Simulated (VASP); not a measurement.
Crystal: MnPt2.

```xyz
3
Lattice="2.8584 0.0000 0.0000 -1.4292 2.4755 0.0000 0.0000 0.0000 6.5325" Properties=species:S:1:pos:R:3 pbc="T T T"
Pt    1.4292    0.8252    2.0656
Pt    0.0000    1.6503    4.4669
Mn    0.0000    0.0000    0.0000
```

Base run:

| Quantity | Value |
| --- | --- |
| Program | VASP 6.6.1 |
| Functional | PBEsol |
| Potentials or basis | VASP PAW PBE potentials, release 64 (Pt, Mn_pv) |
| Cutoff | 520 eV |
| k mesh | 11 × 11 × 4 |
| Occupations | fermi-dirac, width 0.05 eV |
| Spin | no spin polarisation |

Its results: band gap on the k mesh zero (an odd number of electrons rules out a gap without spin polarisation); pressure -25.9 GPa; largest force 0.369 eV/Å.

Problem. The run is repeated on the same cell with these changes: functional from PBEsol to PBE. What comes out?

Solution. Band gap on the k mesh zero (an odd number of electrons rules out a gap without spin polarisation); pressure -17.3 GPa; largest force 0.349 eV/Å.

PBE binds less tightly than PBEsol, so the same cell stands under more pressure.

Caveats: the cell stands under tension; spin-orbit coupling is left out, which moves the levels of the heavy elements; the run has no spin polarisation; the PAW data sets were made with another functional, which shifts forces and pressure a little (at least some runs).

Wall time of the runs with 3 atoms in the input: PBEsol single point, 29 s on one MPI rank of Intel Xeon 6975P-C (Granite Rapids); PBE single point, 57 s on one MPI rank of Intel Xeon Platinum 8259CL (Skylake/Cascade Lake). Launch command: `mpirun -np 1 vasp_std > vasp.out`. This isn't a like-for-like benchmark. The hosts were shared, so the times are rough.
